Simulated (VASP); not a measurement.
# TlBi in VASP: single point with PBEsol

Aim: the single point of TlBi with PBEsol.

Everything below comes from runs of VASP 6.6.1. Logs are shortened: lines on timing, memory, paths and dates and some standing lists are left out, and cuts for length are marked.

## (1) The cell of the first run

The cell holds layers a few Å apart, 4 atoms: a = 3.992 Å, b = 3.992 Å, c = 9.983 Å, α = 90.00°, β = 90.00°, γ = 90.00°.

## (2) Single point, PBEsol

INCAR reads:

```
SYSTEM = TlBi
ALGO     = Normal         ! electronic algorithm
EDIFF    = 1E-6           ! SCF threshold, eV
ENCUT    = 400            ! plane-wave cutoff, eV
GGA      = PS             ! functional
GGA_COMPAT= .False.      
ISIF     = 2              ! what is computed and relaxed
ISMEAR   = 1              ! smearing method
LASPH    = .True.         ! aspherical terms in the spheres
LCHARG   = .False.        ! write CHGCAR
LREAL    = .False.        ! projectors in reciprocal space
LWAVE    = .False.        ! write WAVECAR
NBANDS   = 36             ! bands
NELM     = 120            ! most SCF steps
NELMDL   = -8           
PREC     = Accurate       ! precision mode
SIGMA    = 0.1            ! smearing width, eV
```

KPOINTS reads:

```
k-points
0
Gamma
  4 4 2
  0 0 0
```

POSCAR reads:

```
TlBi
1.0
    3.9917090000      0.0000000000      0.0000000000
    0.0000000000      3.9917090000      0.0000000000
    0.0000000000      0.0000000000      9.9834180000
Tl Bi
2 2
Direct
    0.0000000000      0.0000000000      0.0000000000
    0.0000000000      0.0000000000      0.3998339046
    0.5000000000      0.5000000000      0.1999169523
    0.5000000000      0.5000000000      0.5997508569
```

Potentials or basis: VASP PAW PBE potentials, release 64 (Tl_d, Bi_d).

Command:

```bash
$ cat potpaw_PBE.64/Tl_d/POTCAR potpaw_PBE.64/Bi_d/POTCAR > POTCAR
$ mpirun -np 1 vasp_std > vasp.out
```

OUTCAR:

```text
SYSTEM = TlBi
   EDIFF = 1E-6
   ENCUT = 400
   GGA = PS
   ISIF = 2
   ISMEAR = 1
   LASPH = .True.
   LREAL = .False.
   NELM = 120
   NELMDL = -8
   PREC = Accurate

 ion  position               nearest neighbor table
   1  0.000  0.000  0.000-   3 3.46   3 3.46   3 3.46   3 3.46   2 3.99
   2  0.000  0.000  0.400-   3 3.46   4 3.46   3 3.46   4 3.46   3 3.46   4 3.46   3 3.46   4 3.46
                             1 3.99
   3  0.500  0.500  0.200-   1 3.46   2 3.46   1 3.46   2 3.46   1 3.46   2 3.46   1 3.46   2 3.46

   4  0.500  0.500  0.600-   2 3.46   2 3.46   2 3.46   2 3.46

  LATTYP: Found a simple tetragonal cell.
 ALAT       =     3.9917090000
 C/A-ratio  =     2.5010385276

  Lattice vectors:

 A1 = (   3.9917090000,   0.0000000000,   0.0000000000)
 A2 = (   0.0000000000,   3.9917090000,   0.0000000000)
 A3 = (   0.0000000000,   0.0000000000,   9.9834180000)

Analysis of symmetry for initial positions (statically):
=====================================================================
 Subroutine PRICEL returns:
 Original cell was already a primitive cell.

 Routine SETGRP: Setting up the symmetry group for a
 simple tetragonal supercell.

 Subroutine GETGRP returns: Found  8 space group operations
 (whereof  8 operations were pure point group operations)
 out of a pool of 16 trial point group operations.

The static configuration has the point symmetry C_4v.

Analysis of symmetry for dynamics (positions and initial velocities):
=====================================================================
 Subroutine PRICEL returns:
 Original cell was already a primitive cell.

 Routine SETGRP: Setting up the symmetry group for a
 simple tetragonal supercell.

 Subroutine GETGRP returns: Found  8 space group operations
 (whereof  8 operations were pure point group operations)
 out of a pool of 16 trial point group operations.

The dynamic configuration has the point symmetry C_4v.

 Subroutine INISYM returns: Found  8 space group operations
 (whereof  8 operations are pure point group operations),
 and found     1 'primitive' translations

----------------------------------------------------------------------------------------

                                     Primitive cell

  volume of cell :     159.0732

[... 77 lines left out ...]
   ENCUT  =  400.0 eV  29.40 Ry    5.42 a.u.   6.51  6.51 16.28*2*pi/ulx,y,z
   NELM   =    120;   NELMIN=  2; NELMDL= -8     # of ELM steps
   EDIFF  = 0.1E-05   stopping-criterion for ELM
   LREAL  =      F    real-space projection
   EDIFFG = 0.1E-04   stopping-criterion for IOM
   NSW    =      0    number of steps for IOM
   IBRION =     -1    ionic relax: 0-MD 1-quasi-New 2-CG
   NFREE  =      0    steps in history (QN), initial steepest desc. (CG)
   ISIF   =      2    stress and relaxation
   ISYM   =      2    0-nonsym 1-usesym 2-fastsym
   POTIM  = 0.5000    time-step for ionic-motion
   TEBEG  =    0.0;   TEEND  =   0.0 temperature during run
   PSTRESS=    0.0 pullay stress
   NELECT =      56.0000    total number of electrons
   NUPDOWN=      -1.0000    fix difference up-down
   EMIN   =  10.00;   EMAX   =-10.00  energy-range for DOS
   EFERMI =   0.00;   METHOD = LEGACY
   ISMEAR =     1;   SIGMA  =   0.10  broadening in eV -4-tet -1-fermi 0-gaus
   EFERMI_NEDOS =   21; number of points for ismear=-14 and -15
   IALGO  =     38    algorithm
   IMIX   =      4    mixing-type and parameters
     AMIX     =   0.40;   BMIX     =  1.00
     AMIX_MAG =   1.60;   BMIX_MAG =  1.00
  volume/ion in A,a.u.               =      39.77       268.37
  Fermi-wavevector in a.u.,A,eV,Ry     =   1.155949  2.184426 18.180337  1.336217
  Thomas-Fermi vector in A             =   2.292573
   LORBIT       =      0    0 simple, 1 ext, 2 COOP (PROOUT), +10 PAW based schemes
   GGA     = PS    functional components
   LHFCALC =     F    Hartree Fock is set to
   AEXX    =    0.0000 exact exchange contribution
   IVDW    =     0    specifies the selected vdW correction
   LEPSILON=     F    determine dielectric tensor
   LRPA    =     F    only Hartree local field effects (RPA)
 non-spin polarized calculation
 Methfessel and Paxton  Order N= 1 SIGMA  =   0.10
  energy-cutoff  :      400.00
  volume of cell :      159.07
 maximum number of plane-waves:      2921
 NGX is ok and might be reduce to    28
   NGX = 13   NGY = 13   NGZ = 33

 number of electron      56.0000044 magnetization

 Free energy of the ion-electron system (eV)
  ---------------------------------------------------
  ext. energy  EPLUGINS =         0.00000000
  ---------------------------------------------------
  free energy    TOTEN  =       -12.73473552 eV

  energy without entropy =      -12.73213652  energy(sigma->0) =      -12.73386918

 E-fermi :   4.2226     XC(G=0):  -8.8953

 val. band max:        4.2030743251   @ k =   0.2500   0.2500   0.5000
 cond. band min:       4.2238664034   @ k =   0.0000   0.0000   0.0000
 fundamental gap:      0.0207920783
 Fermi energy:         4.2226276684

 k-point     1 :       0.0000    0.0000    0.0000
  band No.  band energies     occupation
      1     -18.6139      2.00000
      2     -18.5885      2.00000
      3     -18.5573      2.00000
      4     -18.5573      2.00000
      5     -18.5503      2.00000
      6     -18.3279      2.00000
[... 457 lines left out ...]
     35       7.2073      0.00000
     36       7.2073      0.00000

------------------------ aborting loop because EDIFF is reached ----------------------------------------

  FORCE on cell =-STRESS in cart. coord.  units (eV):
  Direction    XX          YY          ZZ          XY          YZ          ZX
  --------------------------------------------------------------------------------------
  -------------------------------------------------------------------------------------
  Total       -4.8792030     -4.8792030     -2.2365658      0.0000000      0.0000000     -0.0000000
  in kB      -49.1430909    -49.1430909    -22.5265799      0.0000000      0.0000000     -0.0000000
  external PRESSURE =     -40.2709205 kB  Pullay stress =       0.0000000 kB

 VOLUME and BASIS-vectors are now :
 -----------------------------------------------------------------------------
  energy-cutoff  :      400.00
  volume of cell :      159.07
      direct lattice vectors                 reciprocal lattice vectors
     3.991709000  0.000000000  0.000000000     0.250519264  0.000000000  0.000000000
     0.000000000  3.991709000  0.000000000     0.000000000  0.250519264  0.000000000
     0.000000000  0.000000000  9.983418000     0.000000000  0.000000000  0.100166095

 POSITION                                       TOTAL-FORCE (eV/Angst)
 -----------------------------------------------------------------------------------
      0.00000      0.00000      0.00000         0.000000      0.000000     -0.193332
      0.00000      0.00000      3.99171         0.000000      0.000000      0.612910
      1.99585      1.99585      1.99585         0.000000      0.000000     -0.021925
      1.99585      1.99585      5.98756         0.000000     -0.000000     -0.397653
 -----------------------------------------------------------------------------------
    total drift:                                0.000000      0.000000      0.000121

  FREE ENERGIE OF THE ION-ELECTRON SYSTEM (eV)
  ---------------------------------------------------
  free  energy   TOTEN  =       -12.7347355162 eV

  energy  without entropy=      -12.7321365188  energy(sigma->0) =      -12.73386918
```

Wall time 28 s (1 thread of Intel Xeon (Emerald Rapids), shared host); peak memory 0.23 GiB.

Results:

```
Free energy            : -12.7347 eV
Largest force          : 0.613 eV/Å
Band gap on the k mesh : zero (bands 28 and 29 overlap by 1.43 eV)
```

Forces in eV/Å, atoms in the order of the input:
```
Tl   0.000  0.000 -0.193
Tl   0.000  0.000  0.613
Bi   0.000  0.000 -0.022
Bi   0.000  0.000 -0.398
```

Caveat: the k points lie up to 0.39 Å⁻¹ apart, too coarse for converged energies and pressures of a metal; the PAW data sets were made with another functional, which shifts forces and pressure a little; spin-orbit coupling is left out, which moves the levels of the heavy elements.

The gap in the log of VASP goes by the Fermi energy; the results here count the filled bands.